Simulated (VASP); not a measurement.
A run of VASP 6.6.1 is set up as follows.

The input INCAR:

```
SYSTEM = NbNiS4
PREC = Accurate ; ENCUT = 520
EDIFF = 1E-6 ; ISMEAR = 0
SIGMA = 0.1 ; LREAL = .False.
LASPH = .True. ; NELM = 100
ALGO = Normal ; ISIF = 2
LWAVE = .False. ; LCHARG = .True.
GGA = PE ; LELF = .True.
LVHAR = .True. ; NBANDS = 32
```

The input KPOINTS:

```
Automatic mesh
0
Gamma
  12 12 4
  0 0 0
```

The input POSCAR:

```
NbNiS4
1.0
    3.3662736594      0.0000000000      0.0000000000
   -1.6831368297      2.9152785052      0.0000000000
    0.0000000000      0.0000000000     12.6822450175
Nb Ni S
1 1 4
Direct
    0.0000000000      0.0000000000      0.5000000000
    0.0000000000      0.0000000000      0.0000000000
    0.6666666667      0.3333333333      0.9084223735
    0.6666666667      0.3333333333      0.3781386201
    0.3333333333      0.6666666667      0.6218613799
    0.3333333333      0.6666666667      0.0915776265
```

Potentials or basis: VASP PAW PBE potentials, release 64 (Nb_sv, Ni, S).

The run is started by

```sh
$ cat potpaw_PBE.64/Nb_sv/POTCAR potpaw_PBE.64/Ni/POTCAR potpaw_PBE.64/S/POTCAR > POTCAR
$ mpirun -np 1 vasp_std > vasp.out
```

(1) Estimate the pressure.

(2) Predict the largest force.

## Answers

(1) -0.2 GPa.

(2) 0.033 eV/Å.

Caveat: this functional lacks dispersion, which binds the layers, so the pressure and a relaxed spacing across them are unreliable; the run has no spin polarisation.

Cost: the PBE single point behind this (6 atoms in its input) needed 5.8 min (wall time) on one MPI rank of Intel Xeon Platinum 8488C (Sapphire Rapids). The host was shared, so the time is rough.
